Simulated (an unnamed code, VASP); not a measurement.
**V: VASP beside the unnamed code**

Contents of INCAR:

```
PREC     = Accurate       # precision mode
ENCUT    = 520            # plane-wave cutoff, eV
EDIFF    = 1E-7           # SCF threshold, eV
ISMEAR   = -1             # smearing method
SIGMA    = 0.05           # smearing width, eV
LREAL    = F              # projectors in reciprocal space
LASPH    = T              # aspherical terms in the spheres
NELM     = 100            # most SCF steps
ALGO     = Normal         # electronic algorithm
ISIF     = 2              # what is computed and relaxed
LWAVE    = F              # write WAVECAR
LCHARG   = F              # write CHGCAR
GGA      = PE             # functional
NBANDS   = 20             # bands
```

Contents of KPOINTS:

```
regular mesh
0
Gamma
  13 13 7
```

POSCAR

```
V
1.0
    2.6783660650      0.0000000000      0.0000000000
   -1.3391830325      2.3195330529      0.0000000000
    0.0000000000      0.0000000000      4.3389530253
V
2
Direct
    0.2333333333      0.6166666667      0.1750000000
    0.7666666667      0.3833333333      0.8250000000
```

Input for the unnamed code:

```yaml
crystal:
  lattice:
    - [2.678366065, 0.0, 0.0]
    - [-1.3391830325, 2.3195330529, 0.0]
    - [0.0, 0.0, 4.3389530253]
  atoms:
    - { symbol: V, position: [0.2333333333, 0.6166666667, 0.175] }
    - { symbol: V, position: [0.7666666667, 0.3833333333, 0.825] }
kpoints:
  mp_grid: { grid: [13, 13, 7] }
scf:
  occupations: { method: fermi_dirac, width: 0.05 }
hamiltonian:
  xc: pbe
  pseudopotentials: { kind: all_electron, lapw: { basis_error: 0.001 } }
output:
  forces: true
  stress: true
  eigenvalues: true
  populations: true
```

Change from the starting cell: shortest bond scaled by 0.7, LAPW.

Alike in both runs: task single point; functional PBE; k mesh 13 × 13 × 7; occupations fermi-dirac, width 0.05 eV; no spin polarisation.

```csv
,VASP,unnamed code
version,VASP 6.6.1,unnamed code
potentials or method,"VASP PAW PBE potentials, release 64 (V_sv), cutoff 520 eV","all-electron LAPW, scalar-relativistic"
```

VASP gave:

```
pressure (GPa)                                                : 39.0
traceless stress, the component that is largest in VASP (GPa) : -7.19
rms of the force components (eV/Å)                            : 3.148
```

Estimate the unnamed code's values.

pressure (GPa): 32.9; traceless stress, the component that is largest in VASP (GPa): -12.88; rms of the force components (eV/Å): 2.366.

Atom by atom the forces differ by 0.913 eV/Å (rms over components). The pressures are high and differ by over a tenth, so treat them with care. The unnamed code ran all-electron here, and VASP with PAW potentials.

Run times:

- unnamed code: 130 s of wall time on 1 thread of an Arm Neoverse V1, started by `dft run input.yaml --threads 1 --pin off --max-ram 2048MiB --backend cpu --events-out ev --progress --plain --runs-dir out`.

Each run was timed once on a shared host, so it is rough. A run may also have computed things that aren't shown. The unnamed code was a development build. These times show the scale of the cost.
